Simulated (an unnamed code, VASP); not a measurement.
**One calculation of BaTiO3, two programs**

```
Ba Ti O
1.0
     2.86222    1.59113    2.37038
    -2.76546    1.58966    2.25341
     0.04710   -3.30827    2.40164
Ba Ti O
1 1 3
Direct
  0.98160 0.01075 0.98783
  0.48489 0.48841 0.50810
  0.50410 0.48958 0.02087
  0.02832 0.50172 0.50908
  0.52178 0.02611 0.49975
```

Alike in both runs: task single point; functional PBEsol; dispersion D4; k mesh 4 × 4 × 4; no spin polarisation.

|  | VASP | unnamed code |
| --- | --- | --- |
| version | VASP 6.6.1 | unnamed code |
| potentials or method | VASP PAW PBE potentials, release 64 (Ba_sv, Ti_sv, O_h), cutoff 1340 eV | plane waves, PAW |
| occupations | gaussian, width 0.01 eV | fixed |
| valence electrons in the cell | 40 | 40 |

The unnamed code gave:

| Quantity | Value |
| --- | --- |
| pressure (GPa) | -2.2 |
| traceless stress, the component that is largest in VASP (GPa) | 4.61 |
| rms of the force components (eV/Å) | 0.474 |

Problem. What did VASP give for the same quantities?

Solution. Pressure (GPa): -0.5; traceless stress, the component that is largest in VASP (GPa): 4.71; rms of the force components (eV/Å): 0.490.

VASP's potentials were made for PBE, not for PBEsol. Atom by atom the forces differ by 0.033 eV/Å (rms over components). The unnamed code's warnings: stress scf threshold loose.

Neither program's run includes spin-orbit coupling.
